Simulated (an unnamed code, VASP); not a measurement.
# InAs: VASP beside the unnamed code

The input INCAR:

```
SYSTEM = InAs
PREC = Accurate
ENCUT = 500
EDIFF = 1E-6
ISMEAR = 0
SIGMA = 0.15
LREAL = .False.
LASPH = .True.
NELM = 120
ALGO = Normal
ISIF = 2
LWAVE = .False.
LCHARG = .True.
GGA = PE
LELF = .True.
LVHAR = .True.
NBANDS = 26
GGA_COMPAT = .False.
```

The input KPOINTS:

```
Automatic mesh
0
Gamma
  10 10 8
  0 0 0
```

Contents of POSCAR:

```
InAs
1.0
    0.0000000000     -3.0934008791     -3.0934008791
    0.0000000000      3.0934008791     -3.0934008791
    6.1868017581      0.0000000000      0.0000000000
In As
2 2
Direct
    0.4968042451      0.5031957549      0.5000000000
   -0.0031957549      0.0031957549      0.0000000000
    0.0048975224      0.4951024776      0.2500000000
    0.5048975224     -0.0048975224      0.7500000000
```

Input for the unnamed code:

```yaml
crystal:
  lattice:
    - [0.0, -3.0934008791, -3.0934008791]
    - [0.0, 3.0934008791, -3.0934008791]
    - [6.1868017581, 0.0, 0.0]
  atoms:
    - { symbol: In, position: [0.4968042451, 0.5031957549, 0.5] }
    - { symbol: In, position: [-0.0031957549, 0.0031957549, 0.0] }
    - { symbol: As, position: [0.0048975224, 0.4951024776, 0.25] }
    - { symbol: As, position: [0.5048975224, -0.0048975224, 0.75] }
basis:
  ecutwfc: 420
kpoints:
  mp_grid: { grid: [10, 10, 8] }
hamiltonian:
  xc: pbe
  pseudopotentials: { kind: paw, paw: { folder: soft_1 } }
scf:
  occupations: { method: gaussian, width: 0.15 }
output:
  forces: true
  stress: true
  eigenvalues: true
```

Change from the starting cell: mode 9 frozen in at +0.000 Å and mode 12 at -0.030 Å (largest displacements).

Alike in both runs: task single point; functional PBE; k mesh 10 × 10 × 8; occupations gaussian, width 0.15 eV; no spin polarisation.

|  | VASP | unnamed code |
| --- | --- | --- |
| version | VASP 6.6.1 | unnamed code |
| potentials or method | VASP PAW PBE potentials, release 64 (In_d, As) | scalar-relativistic, plane waves, PAW |
| plane-wave cutoff (eV) | 500 | 420 |
| valence electrons in the cell | 36 | 56 |

```tsv
	VASP	unnamed code	unnamed code less VASP
gap on the k mesh at the Fermi level (eV)	none	none	-
pressure (GPa)	0.1	0.0	-0.04
traceless stress, the component that is largest in VASP (GPa)	-0.87	-0.87	+0.005
rms of the force components (eV/Å)	0.192	0.191	-0.0003
```

Atom by atom the forces differ by 0.000 eV/Å (rms over components). A gap of «none» marks a metal or a gap that the smearing closes. VASP's potentials hold 36 valence electrons a cell and the unnamed code's 56, so a difference there can come from the potentials and not from the codes.

Cost of the runs:

- unnamed code: 75 s of wall time on 2 threads of an Arm Neoverse N1, started by `dft run input.yaml --threads 2 --pin off --max-ram 4096MiB --backend cpu --events-out ev --progress --plain --runs-dir out`.

Each time is that of a single run on a shared host, so it is rough. A time includes anything else that the run computed. The unnamed code was a development build. These times show the scale of the cost.
